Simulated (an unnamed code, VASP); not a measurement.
**ScRhC6N6 in VASP and in the unnamed code**

```
CELL_PARAMETERS angstrom
0.00000 5.36318 5.36318
5.36318 0.00000 5.36318
5.36318 5.36318 0.00000
ATOMIC_POSITIONS crystal
Sc 0.50000 0.50000 0.50000
Rh 0.00000 0.00000 0.00000
C 0.81326 0.18674 0.18674
C 0.18674 0.81326 0.18674
C 0.18674 0.18674 0.81326
C 0.18674 0.81326 0.81326
C 0.81326 0.18674 0.81326
C 0.81326 0.81326 0.18674
N 0.70457 0.29543 0.29543
N 0.29543 0.70457 0.29543
N 0.29543 0.29543 0.70457
N 0.29543 0.70457 0.70457
N 0.70457 0.29543 0.70457
N 0.70457 0.70457 0.29543
```

Alike in both runs: functional PBE; k mesh 4 × 4 × 4; occupations gaussian, width 0.02 eV; no spin polarisation.

The unnamed code relaxed the structure, and its values are those at the end. VASP's run is a single point on that final structure, the one shown.

```csv
,VASP,unnamed code
version,VASP 6.6.1,unnamed code
potentials or method,"VASP PAW PBE potentials, release 64 (Sc_sv, Rh_sv_GW, C, N)","scalar-relativistic, plane waves, PAW"
plane-wave cutoff (eV),700,420
valence electrons in the cell,82,82
```

VASP gave:

| Item | Value |
| --- | --- |
| gap on the k mesh at the Fermi level (eV) | 3.92 |
| least direct gap on the mesh (eV) | 4.08 |
| pressure (GPa) | 0.4 |
| rms of the force components (eV/Å) | 0.194 |

Q: Estimate the unnamed code's values.

A: gap on the k mesh at the Fermi level (eV): 3.92; least direct gap on the mesh (eV): 4.08; pressure (GPa): 0.0; rms of the force components (eV/Å): 0.004.

One of these differences is far larger than is usual between the two programs; its cause wasn't traced. With one functional, cell and mesh, what is left measures potentials, basis and numerics.

Noted on VASP's run: the standard files for N, O and F lose accuracy on very short bonds.

How long it took:

- unnamed code: 6.7 s of wall time on 1 thread of an AMD EPYC 9R45 (Zen 5), started by `dft run input.yaml --threads 1 --pin off --max-ram 2560MiB --backend cpu --events-out ev --progress --plain --runs-dir out`.

Each run was timed once on a shared host, so it is rough. The unnamed code's time covers its whole relaxation, of 2 steps. The unnamed code was a development build.
